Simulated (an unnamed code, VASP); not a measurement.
**One calculation of CsH, two programs**

The input POSCAR:

```
CsH
1.0
    1.9523587510     -5.7485179909      0.0000000000
    1.9523587510      5.7485179909      0.0000000000
    0.0000000000      0.0000000000      5.0153130162
Cs H
2 2
Direct
    0.3793435435      0.6206564565      0.7500000000
    0.6206564565      0.3793435435      0.2500000000
    0.8894595718      0.1105404282      0.2500000000
    0.1105404282      0.8894595718      0.7500000000
```

The input INCAR.step1:

```
PREC = Accurate
ENCUT = 520
ISMEAR = -1
SIGMA = 0.03
LREAL = F
LASPH = T
NELM = 80
NBANDS = 18
GGA = PE
ALGO = Normal
EDIFF = 1E-4
LWAVE = T
LCHARG = F
```

The input INCAR.step2:

```
PREC = Accurate
ENCUT = 520
EDIFF = 1E-6
ISMEAR = -1
SIGMA = 0.03
LREAL = F
LASPH = T
NELM = 80
ALGO = Normal
ISIF = 2
LWAVE = F
LCHARG = F
METAGGA = R2SCAN
LMIXTAU = T
LUSE_VDW = T
IVDW_NL = 2
BPARAM = 11.95
CPARAM = 0.0093
NBANDS = 18
ISTART = 1
```

Contents of KPOINTS:

```
Automatic mesh
0
Gamma
  8 8 6
```

Input for the unnamed code:

```yaml
crystal:
  lattice:
    - [1.952358751, -5.7485179909, 0.0]
    - [1.952358751, 5.7485179909, 0.0]
    - [0.0, 0.0, 5.0153130162]
  atoms:
    - { symbol: Cs, position: [0.3793435435, 0.6206564565, 0.75] }
    - { symbol: Cs, position: [0.6206564565, 0.3793435435, 0.25] }
    - { symbol: H, position: [0.8894595718, 0.1105404282, 0.25] }
    - { symbol: H, position: [0.1105404282, 0.8894595718, 0.75] }
kpoints:
  mp_grid: { grid: [8, 8, 6] }
  band_path:
    path:
      - [0.0, 0.0, 0.0]
      - [-0.5, 0.5, 0.0]
      - [-0.2788368266, 0.7211631734, 0.0]
      - [0.2788368266, 0.2788368266, 0.0]
      - [0.0, 0.0, 0.5]
      - [0.2788368266, 0.2788368266, 0.5]
      - [-0.2788368266, 0.7211631734, 0.5]
      - [-0.5, 0.5, 0.5]
      - [0.0, 0.5, 0.0]
    npoints: 1
hamiltonian:
  xc: r2scan
  dispersion: rvv10
scf:
  occupations: { method: fermi_dirac, width: 0.03 }
  n_extra_bands: 5
output:
  forces: true
  stress: true
  eigenvalues: true
  write_density: true
  write_potential: true
  elf: true
  volumetric_format: npy
```

Alike in both runs: task single point; functional r2SCAN; dispersion rVV10; k mesh 8 × 8 × 6; occupations fermi-dirac, width 0.03 eV; no spin polarisation.

|  | VASP | unnamed code |
| --- | --- | --- |
| version | VASP 6.6.1 | unnamed code |
| potentials or method | VASP PAW PBE potentials, release 64 (Cs_sv, H) | plane waves, PAW |
| plane-wave cutoff (eV) | 520 | 500 |
| valence electrons in the cell | 20 | 20 |

The unnamed code gave:

```
gap on the k mesh at the Fermi level (eV) : 2.96
pressure (GPa)                            : 0.0
```

Q: What did VASP give for the same quantities?

A: gap on the k mesh at the Fermi level (eV): 2.95; pressure (GPa): 0.1.

VASP's potentials were made for PBE, not for r2SCAN.

Neither program's run includes spin-orbit coupling.

Cost of the runs:

- unnamed code: 25 s of wall time on 2 threads of an Intel Xeon Platinum 8375C (Ice Lake), started by `dft run input.yaml --threads 2 --pin off --max-ram 2211MiB --backend cpu --events-out ev --progress --plain --runs-dir out`.

Each run was timed once on a shared host, so it is rough. A time includes anything else that the run computed. The unnamed code was a development build. These times show the scale of the cost.
